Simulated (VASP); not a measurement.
Input of a VASP 6.6.1 run:

The input INCAR:

```
SYSTEM = TiO2
ADDGRID = .False.
ALGO = Normal
EDIFF = 1E-6
EFERMI = MIDGAP
ENCUT = 720
GGA = RE
GGA_COMPAT = .False.
ISIF = 0
ISMEAR = 0
LASPH = .True.
LCHARG = .False.
LREAL = .False.
LWAVE = .False.
NBANDS = 34
NELM = 120
NELMDL = -8
PREC = Accurate
SIGMA = 0.03
```

KPOINTS

```
k-points
0
Gamma
  1 1 1
```

File POSCAR:

```
TiO2
1.0
   11.0000000000      0.0000000000      0.0000000000
    0.0000000000     11.0000000000      0.0000000000
    0.0000000000      0.0000000000     11.0000000000
O Ti
2 1
Direct
    0.5910500000      0.5664909100      0.5585818200
    0.4113136400      0.4423454500      0.4476000000
    0.5195954500      0.4373272700      0.5528545400
```

Potentials or basis: VASP PAW PBE potentials, release 64 (O, Ti_sv).

Launch:

```console
$ cat potpaw_PBE.64/O/POTCAR potpaw_PBE.64/Ti_sv/POTCAR > POTCAR
$ mpirun -np 1 vasp_gam > vasp.out
```

(1) What does it give for the largest force?

(2) What does it give for the gap between the frontier levels?

Results:

(1) 1.680 eV/Å.

(2) 2.21 eV.

Caveat: the cell differs from its parent crystal (last atom moved by 0.05 Å along z); the PAW data sets were made with another functional, which shifts forces and pressure a little.

Timing: the revPBE single point behind this (3 atoms in its input) took 3.2 min of wall time on one MPI rank of Intel Xeon 6975P-C (Granite Rapids). The host was shared with other jobs, which can slow a run.
